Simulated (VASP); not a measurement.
Crystal: Ag.

```
CELL_PARAMETERS angstrom
0.00000 2.04275 2.04275
2.04275 0.00000 2.04275
2.04275 2.04275 0.00000
ATOMIC_POSITIONS crystal
Ag 0.00000 0.00000 0.00000
```

- Program: VASP 6.6.1
- Task: relaxation of cell and atoms
- Functional: PBEsol
- Potentials or basis: VASP PAW PBE potentials, release 64 (Ag)
- Cutoff: 500 eV
- k mesh: 11 × 11 × 11
- Occupations: fermi-dirac, width 0.05 eV
- Spin: no spin polarisation

At the start: pressure -3.0 GPa; volume 17.05 Å³/atom.

**Question.** How do energy, volume and symmetry change on relaxing?

**Answer.** Over 3 steps the energy falls by 4.6 meV/atom and the volume is 16.58 Å³/atom (-2.7 %); space group Fm-3m (No. 225, to 0.1 Å) before and after.

The path:
```
step  energy change (eV)  largest force (eV/Å)  pressure (GPa)  volume (Å³)
   1              0.0000                0.0000           -3.04        17.05
   2             -0.0022                0.0000            2.46        16.26
   3             -0.0046                0.0000            0.00        16.58
```

Final structure:
```
Ag
1.0
     0.00000    2.02394    2.02394
     2.02394    0.00000    2.02394
     2.02394    2.02394    0.00000
Ag
1
Direct
  0.00000 0.00000 0.00000
```

Caveat: the PAW data sets were made with another functional, which shifts forces and pressure a little.

The PBEsol cell relaxation behind this took 16 s (wall time) on one MPI rank of Intel Xeon (Emerald Rapids). The command was `mpirun -np 1 vasp_std > vasp.out`. The host was shared with other jobs, which can slow a run.
